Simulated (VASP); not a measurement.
Input of a VASP 6.6.1 run:

INCAR

```
  PREC = Accurate
  ENCUT = 600
  EDIFF = 1E-6
  ISMEAR = -1
  SIGMA = 0.27211386245988
  LREAL = F
  LASPH = T
  NELM = 200
  ALGO = Normal
  ISIF = 2
  LWAVE = F
  LCHARG = T
  LNONCOLLINEAR = T
  MAGMOM = 0 0 2 0.174 0 1.992
  LORBIT = 11
  LMAXMIX = 4
  GGA = PE
  LVHAR = T
  NBANDS = 28
  GGA_COMPAT = F
```

KPOINTS

```
regular mesh
0
Gamma
  2 2 2
```

File POSCAR:

```
Fe
1.0
    2.8660000000      0.0000000000      0.0000000000
    0.0000000000      2.8660000000      0.0000000000
    0.0000000000      0.0000000000      2.8660000000
Fe
2
Direct
    0.0034891835      0.0000000000      0.0000000000
    0.5200000000      0.5000000000      0.5000000000
```

Potentials or basis: VASP PAW PBE potentials, release 64 (Fe).

Command:

```bash
$ cat potpaw_PBE.64/Fe/POTCAR > POTCAR
$ mpirun -np 1 vasp_ncl > vasp.out
```

Task: What does it give for the pressure?

Result: 8.7 GPa.

Task: Estimate the net moment.

Result: 4.65 μB per cell.

Stress tensor (GPa, compression positive):
```
8.38 0.00 0.00
0.00 8.90 0.00
0.00 0.00 8.90
```

Caveat: the k points lie up to 1.10 Å⁻¹ apart, too coarse for converged energies, forces and pressures; so wide a smearing shifts energies and pressures.

The PBE single point behind this (2 atoms in its input) took 31 s (wall time) on one MPI rank of Intel Xeon (Emerald Rapids). The host was shared, so the time is rough.
